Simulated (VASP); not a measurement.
Input of a VASP 6.6.1 run:

INCAR

```
PREC = Accurate
ENCUT = 520
EDIFF = 1E-6
ISMEAR = 0
SIGMA = 0.02
LREAL = F
LASPH = T
NELM = 60
ALGO = Normal
ISIF = 2
LWAVE = F
LCHARG = F
NBANDS = 25
```

Contents of KPOINTS:

```
Automatic mesh
0
Gamma
  8 8 8
```

File POSCAR:

```
CO2
1.0
   -1.9342825852      1.9342825852      2.9470692431
    1.9342825852     -1.9342825852      2.9470692431
    1.9342825852      1.9342825852     -2.9470692431
C O
2 4
Direct
    0.7500000000      0.2500000000      0.5000000000
    0.0000000000      0.0000000000      0.0000000000
    0.7059072850      0.1250000000      0.0809072850
    0.0440927150      0.6250000000      0.9190927150
    0.3750000000      0.2940927150      0.4190927150
    0.8750000000      0.9559072850      0.5809072850
```

Potentials or basis: VASP PAW LDA potentials, release 64 (C, O).

Run with:

```sh
$ cat potpaw_LDA.64/C/POTCAR potpaw_LDA.64/O/POTCAR > POTCAR
$ mpirun -np 1 vasp_std > vasp.out
```

Q: Predict the largest force.

A: 0.142 eV/Å.

Q: Predict the band gap on the k mesh.

A: 7.52 eV (least direct gap 8.00 eV).

Q: What does it give for the pressure?

A: 2.5 GPa.

Forces on the atoms (eV/Å):
```
C    0.000  0.000  0.000
C    0.000  0.000  0.000
O    0.000 -0.142  0.000
O    0.000  0.142  0.000
O    0.142  0.000  0.000
O   -0.142  0.000  0.000
```

A k mesh can miss the band edges.

Time and hardware: the LDA single point behind this (6 atoms in its input) needed 29 s of wall time on one MPI rank of Intel Xeon 6975P-C (Granite Rapids). The host was shared with other jobs.
